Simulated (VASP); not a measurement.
# MgTl (P4/mmm) in VASP: notebook

MgTl is run at these levels: LDA; tasks: electric field gradients.

Program: VASP 6.6.1. These are calculated values, not measurements. Logs are shortened: lines on timing, memory, paths and dates and some standing lists are left out, and cuts for length are marked.

## 1. The cell of the first run

The structure is tetragonal, space group P4/mmm (No. 123). Conventional cell: a = 3.671 Å, b = 3.671 Å, c = 3.635 Å, α = 90.00°, β = 90.00°, γ = 90.00°. Mg (site symmetry 4/mmm) has 8 Tl at 3.17 Å and 6 Mg at 3.63 to 3.67 Å within 4.2 Å. Within 4.2 Å of Tl (site symmetry 4/mmm) lie 8 Mg at 3.17 Å and 6 Tl at 3.63 to 3.67 Å.

## 2. Electric field gradients, LDA (equal xx and yy strain of +1 %)

The input, INCAR:

```
SYSTEM = MgTl
PREC     = Accurate       ! precision mode
ENCUT    = 520            ! plane-wave cutoff, eV
EDIFF    = 1E-8           ! SCF threshold, eV
ISMEAR   = -1             ! smearing method
SIGMA    = 0.05           ! smearing width, eV
LREAL    = .FALSE.        ! projectors in reciprocal space
LASPH    = .TRUE.         ! aspherical terms in the spheres
NELM     = 120            ! most SCF steps
ALGO     = Normal         ! electronic algorithm
ISIF     = 2              ! what is computed and relaxed
LWAVE    = .FALSE.        ! write WAVECAR
LCHARG   = .FALSE.        ! write CHGCAR
GGA      = CA             ! functional
LEFG     = .TRUE.       
NBANDS   = 14             ! bands
GGA_COMPAT= .FALSE.
```

The input, KPOINTS:

```
Automatic mesh
0
G
  9 9 9
  0 0 0
```

The input, POSCAR:

```
MgTl
1.0
    3.6713500000      0.0000000000      0.0000000000
    0.0000000000      3.6713500000      0.0000000000
    0.0000000000      0.0000000000      3.6350000000
Mg Tl
1 1
Direct
    0.0000000000      0.0000000000      0.0000000000
    0.5000000000      0.5000000000      0.5000000000
```

Potentials or basis: VASP PAW LDA potentials, release 64 (Mg, Tl_d).

Command:

```console
$ cat potpaw_LDA.64/Mg/POTCAR potpaw_LDA.64/Tl_d/POTCAR > POTCAR
$ mpirun -np 1 vasp_std > vasp.out
```

OUTCAR:

```text
SYSTEM = MgTl
   PREC = Accurate
   ENCUT = 520
   EDIFF = 1E-8
   ISMEAR = -1
   LREAL = .FALSE.
   LASPH = .TRUE.
   NELM = 120
   ISIF = 2
   GGA = CA

 ion  position               nearest neighbor table
   1  0.000  0.000  0.000-   2 3.17   2 3.17   2 3.17   2 3.17   2 3.17   2 3.17   2 3.17   2 3.17

   2  0.500  0.500  0.500-   1 3.17   1 3.17   1 3.17   1 3.17   1 3.17   1 3.17   1 3.17   1 3.17

  LATTYP: Found a simple tetragonal cell.
 ALAT       =     3.6713500000
 C/A-ratio  =     0.9900990099

  Lattice vectors:

 A1 = (   3.6713500000,   0.0000000000,   0.0000000000)
 A2 = (   0.0000000000,   3.6713500000,   0.0000000000)
 A3 = (   0.0000000000,   0.0000000000,   3.6350000000)

Analysis of symmetry for initial positions (statically):
=====================================================================
 Subroutine PRICEL returns:
 Original cell was already a primitive cell.

 Routine SETGRP: Setting up the symmetry group for a
 simple tetragonal supercell.

 Subroutine GETGRP returns: Found 16 space group operations
 (whereof 16 operations were pure point group operations)
 out of a pool of 16 trial point group operations.

The static configuration has the point symmetry D_4h.

Analysis of symmetry for dynamics (positions and initial velocities):
=====================================================================
 Subroutine PRICEL returns:
 Original cell was already a primitive cell.

 Routine SETGRP: Setting up the symmetry group for a
 simple tetragonal supercell.

 Subroutine GETGRP returns: Found 16 space group operations
 (whereof 16 operations were pure point group operations)
 out of a pool of 16 trial point group operations.

The dynamic configuration has the point symmetry D_4h.

 Subroutine INISYM returns: Found 16 space group operations
 (whereof 16 operations are pure point group operations),
 and found     1 'primitive' translations

----------------------------------------------------------------------------------------

                                     Primitive cell

  volume of cell :      48.9955

  direct lattice vectors                    reciprocal lattice vectors
     3.671350000  0.000000000  0.000000000     0.272379370  0.000000000  0.000000000
     0.000000000  3.671350000  0.000000000     0.000000000  0.272379370  0.000000000
     0.000000000  0.000000000  3.635000000     0.000000000  0.000000000  0.275103164

  length of vectors
     3.671350000  3.671350000  3.635000000     0.272379370  0.272379370  0.275103164

  position of ions in fractional coordinates (direct lattice)
     0.000000000  0.000000000  0.000000000
     0.500000000  0.500000000  0.500000000

  ion indices of the primitive-cell ions
   primitive index   ion index
                 1           1
                 2           2

----------------------------------------------------------------------------------------

 KPOINTS: Automatic mesh

Automatic generation of k-mesh.
 Grid dimensions read from file:
 generate k-points for:    9    9    9

 Generating k-lattice:

  Cartesian coordinates                     Fractional coordinates (reciprocal lattice)
     0.030264374  0.000000000  0.000000000     0.111111111  0.000000000  0.000000000
     0.000000000  0.030264374  0.000000000     0.000000000  0.111111111  0.000000000
     0.000000000  0.000000000  0.030567018     0.000000000  0.000000000  0.111111111

  Length of vectors
     0.030264374  0.030264374  0.030567018

  Shift w.r.t. Gamma in fractional coordinates (k-lattice)
     0.000000000  0.000000000  0.000000000

 Subroutine IBZKPT returns following result:
 ===========================================

 Found     75 irreducible k-points:

 Following reciprocal coordinates:
            Coordinates               Weight
  0.000000  0.000000  0.000000      1.000000
  0.111111  0.000000  0.000000      4.000000
  0.222222  0.000000  0.000000      4.000000
  0.333333  0.000000  0.000000      4.000000
  0.444444  0.000000  0.000000      4.000000
  0.111111  0.111111  0.000000      4.000000
[... 16 lines left out ...]
  0.333333  0.111111  0.111111     16.000000
  0.444444  0.111111  0.111111     16.000000
 [... further k-points ...]
   k-points           NKPTS =     75   k-points in BZ     NKDIM =     75   number of bands    NBANDS=     14
   number of dos      NEDOS =    301   number of ions     NIONS =      2
   total plane-waves  NPLWV =  21952
   dimension x,y,z NGX =    28 NGY =   28 NGZ =   28
   dimension x,y,z NGXF=    56 NGYF=   56 NGZF=   56
   ions per type =               1   1
   NGX,Y,Z   is equivalent  to a cutoff of  12.68, 12.68, 12.81 a.u.
   NGXF,Y,Z  is equivalent  to a cutoff of  25.36, 25.36, 25.61 a.u.
 SYSTEM =  MgTl
   PREC   = accura    normal or accurate (medium, high low for compatibility)
   ISTART =      0    job   : 0-new  1-cont  2-samecut
   ICHARG =      2    charge: 1-file 2-atom 10-const
   ISPIN  =      1    spin polarized calculation?
   LNONCOLLINEAR =      F non collinear calculations
   LSORBIT =      F    spin-orbit coupling
   LASPH  =      T    aspherical Exc in radial PAW
   ENCUT  =  520.0 eV  38.22 Ry    6.18 a.u.   6.83  6.83  6.76*2*pi/ulx,y,z
   NELM   =    120;   NELMIN=  2; NELMDL= -5     # of ELM steps
   EDIFF  = 0.1E-07   stopping-criterion for ELM
   LREAL  =      F    real-space projection
   EDIFFG = 0.1E-06   stopping-criterion for IOM
   NSW    =      0    number of steps for IOM
   IBRION =     -1    ionic relax: 0-MD 1-quasi-New 2-CG
   NFREE  =      0    steps in history (QN), initial steepest desc. (CG)
   ISIF   =      2    stress and relaxation
   ISYM   =      2    0-nonsym 1-usesym 2-fastsym
   POTIM  = 0.5000    time-step for ionic-motion
   TEBEG  =    0.0;   TEEND  =   0.0 temperature during run
   PSTRESS=    0.0 pullay stress
   NELECT =      15.0000    total number of electrons
   NUPDOWN=      -1.0000    fix difference up-down
   EMIN   =  10.00;   EMAX   =-10.00  energy-range for DOS
   EFERMI =   0.00;   METHOD = LEGACY
   ISMEAR =    -1;   SIGMA  =   0.05  broadening in eV -4-tet -1-fermi 0-gaus
   EFERMI_NEDOS =   21; number of points for ismear=-14 and -15
   IALGO  =     38    algorithm
   IMIX   =      4    mixing-type and parameters
     AMIX     =   0.40;   BMIX     =  1.00
     AMIX_MAG =   1.60;   BMIX_MAG =  1.00
  volume/ion in A,a.u.               =      24.50       165.32
  Fermi-wavevector in a.u.,A,eV,Ry     =   1.103367  2.085061 16.563982  1.217418
  Thomas-Fermi vector in A             =   2.239824
   LORBIT       =      0    0 simple, 1 ext, 2 COOP (PROOUT), +10 PAW based schemes
   GGA     = CA    functional components
   LHFCALC =     F    Hartree Fock is set to
   AEXX    =    0.0000 exact exchange contribution
   IVDW    =     0    specifies the selected vdW correction
   LEPSILON=     F    determine dielectric tensor
   LRPA    =     F    only Hartree local field effects (RPA)
 non-spin polarized calculation
  energy-cutoff  :      520.00
  volume of cell :       49.00
 maximum number of plane-waves:      1343
 NGX is ok and might be reduce to    28

 number of electron      14.9999996 magnetization

 Free energy of the ion-electron system (eV)
  ---------------------------------------------------
  ext. energy  EPLUGINS =         0.00000000
  ---------------------------------------------------
  free energy    TOTEN  =        -5.03473169 eV

  energy without entropy =       -5.02629345  energy(sigma->0) =       -5.03051257

 E-fermi :   5.2212     XC(G=0):  -9.8935

 val. band max:        5.2207967363   @ k =   0.3333   0.2222   0.1111
 cond. band min:       5.2379598432   @ k =   0.2222   0.1111   0.3333
 fundamental gap:      0.0171631069
 Fermi energy:         5.2212499966

 k-point     1 :       0.0000    0.0000    0.0000
  band No.  band energies     occupation
      1      -6.5508      2.00000
      2      -6.5373      2.00000
      3      -6.2146      2.00000
      4      -6.2098      2.00000
      5      -6.2098      2.00000
      6      -4.2881      2.00000
      7       7.4883      0.00000
      8       7.4883      0.00000
      9       7.7063      0.00000
     10       8.3469      0.00000
     11      10.4610      0.00000
     12      10.5652      0.00000
     13      18.3450      0.00000
     14      18.3455      0.00000
[... 375 lines left out ...]
 k-point    24 :       0.4444    0.1111    0.1111
  band No.  band energies     occupation
      1      -6.4657      2.00000
      2      -6.3576      2.00000
      3      -6.3464      2.00000
      4      -6.2624      2.00000
      5      -6.2258      2.00000
      6      -2.0658      2.00000
      7       0.9285      2.00000
      8       7.8122      0.00000
      9       8.5504      0.00000
     10      10.1107      0.00000
     11      10.3765      0.00000
     12      13.2533      0.00000
     13      14.0211      0.00000
     14      14.7519      0.00000

 [... further k-points ...]
[... 5 lines left out ...]
  --------------------------------------------------------------------------------------
  -------------------------------------------------------------------------------------
  Total       -0.9902547     -0.9902547     -1.0819421      0.0000000      0.0000000      0.0000000
  in kB      -32.3818379    -32.3818379    -35.3800620      0.0000000      0.0000000      0.0000000
  external PRESSURE =     -33.3812459 kB  Pullay stress =       0.0000000 kB

 VOLUME and BASIS-vectors are now :
 -----------------------------------------------------------------------------
  energy-cutoff  :      520.00
  volume of cell :       49.00
      direct lattice vectors                 reciprocal lattice vectors
     3.671350000  0.000000000  0.000000000     0.272379370  0.000000000  0.000000000
     0.000000000  3.671350000  0.000000000     0.000000000  0.272379370  0.000000000
     0.000000000  0.000000000  3.635000000     0.000000000  0.000000000  0.275103164

 POSITION                                       TOTAL-FORCE (eV/Angst)
 -----------------------------------------------------------------------------------
      0.00000      0.00000      0.00000         0.000000      0.000000      0.000000
      1.83567      1.83567      1.81750         0.000000      0.000000      0.000000
 -----------------------------------------------------------------------------------
    total drift:                                0.000000      0.000000      0.000000

  FREE ENERGIE OF THE ION-ELECTRON SYSTEM (eV)
  ---------------------------------------------------
  free  energy   TOTEN  =        -5.0347316906 eV

  energy  without entropy=       -5.0262934474  energy(sigma->0) =       -5.03051257

 Electric field gradients (V/A^2)
---------------------------------------------------------------------
 ion       V_xx      V_yy      V_zz      V_xy      V_xz      V_yz
---------------------------------------------------------------------
   1       0.085     0.085    -0.170     0.000     0.000    -0.000
   2      -4.389    -4.389     8.779     0.000    -0.000    -0.000
---------------------------------------------------------------------

 Electric field gradients after diagonalization (V/A^2)
 (convention: |V_zz| > |V_xx| > |V_yy|)
----------------------------------------------------------------------
 ion       V_xx      V_yy      V_zz     asymmetry (V_yy - V_xx)/ V_zz
----------------------------------------------------------------------
   1       0.085     0.085    -0.170       0.000
   2      -4.389    -4.389     8.779       0.000
----------------------------------------------------------------------

           NMR quadrupolar parameters

 Cq : quadrupolar parameter    Cq=e*Q*V_zz/h
 eta: asymmetry parameters     (V_yy - V_xx)/ V_zz
 Q  : nuclear electric quadrupole moment in mb (millibarn)
----------------------------------------------------------------------
 ion       Cq(MHz)       eta       Q (mb)
----------------------------------------------------------------------
   1      -0.000       0.000       1.000
   2       0.021       0.000       1.000
----------------------------------------------------------------------
```

Wall time 28 s (1 thread of Intel Xeon (Emerald Rapids), shared host); peak memory 0.18 GiB.

Results:

```
Free energy                             : -5.0347 eV
Pressure                                : -3.3 GPa
Band gap on the k mesh                  : zero (an odd number of electrons rules out a gap without spin polarisation)
Largest electric field gradient by atom : Mg -0.2; Tl +8.8 V/Å²
```

Electric field gradients, principal values (V/Å²):
| atom | least | middle | greatest (by size) |
| --- | --- | --- | --- |
| 1 Mg | 0.085 | 0.085 | -0.170 |
| 2 Tl | -4.389 | -4.389 | 8.779 |

Caveat: the cell differs from its parent crystal (equal xx and yy strain of +1 %); the cell stands under tension; without QUAD_EFG the Cq values of the log hold for a quadrupole moment of 1 mb, not for the nuclei; spin-orbit coupling is left out, which moves the levels of the heavy elements.

[end of part 1 of 2]

The gap in the log of VASP goes by the Fermi energy; the results here count the filled bands.